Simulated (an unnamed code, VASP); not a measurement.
## One calculation of Ru, two programs

```
Ru
1.0
     2.72206    0.00000    0.00000
    -1.36103    2.35737    0.00000
     0.00000    0.00000    4.29704
Ru
2
Direct
  0.33333 0.66667 0.25000
  0.66667 0.33333 0.75000
```

Alike in both runs: functional PBE; k mesh 18 × 18 × 10; occupations fermi-dirac, width 0.15 eV; no spin polarisation.

The unnamed code relaxed the structure, and its values are those at the end. VASP's run is a single point on that final structure, the one shown.

|  | VASP | unnamed code |
| --- | --- | --- |
| version | VASP 6.6.1 | unnamed code |
| potentials or method | VASP PAW PBE potentials, release 64 (Ru_pv) | scalar-relativistic, plane waves |
| plane-wave cutoff (eV) | 520 | 1143 |
| valence electrons in the cell | 28 | 32 |

```csv
,VASP,unnamed code,unnamed code less VASP
gap on the k mesh at the Fermi level (eV),none,none,-
pressure (GPa),-0.1,0.0,+0.05
```

A gap of «none» marks a metal or a gap that the smearing closes. VASP's potentials hold 28 valence electrons a cell and the unnamed code's 32, so a difference there can come from the potentials and not from the codes.

Cost of the runs:

|  | unnamed code | VASP |
| --- | --- | --- |
| wall time | 83 s | not given |
| run on | 1 thread | 1 core |
| processor | Intel Xeon at 2.7 GHz | Intel Xeon Platinum 8488C (Sapphire Rapids) |
| launch command | `dft run input.yaml --threads 1 --pin off --max-ram 3072MiB --backend cpu --events-out ev --progress --plain --runs-dir out` | `mpirun -np 1 vasp_std > vasp.out` |

Each time is that of a single run on a shared host, so it is rough. The unnamed code's time covers its whole relaxation, of 4 steps. The unnamed code was a development build. These times show the scale of the cost.
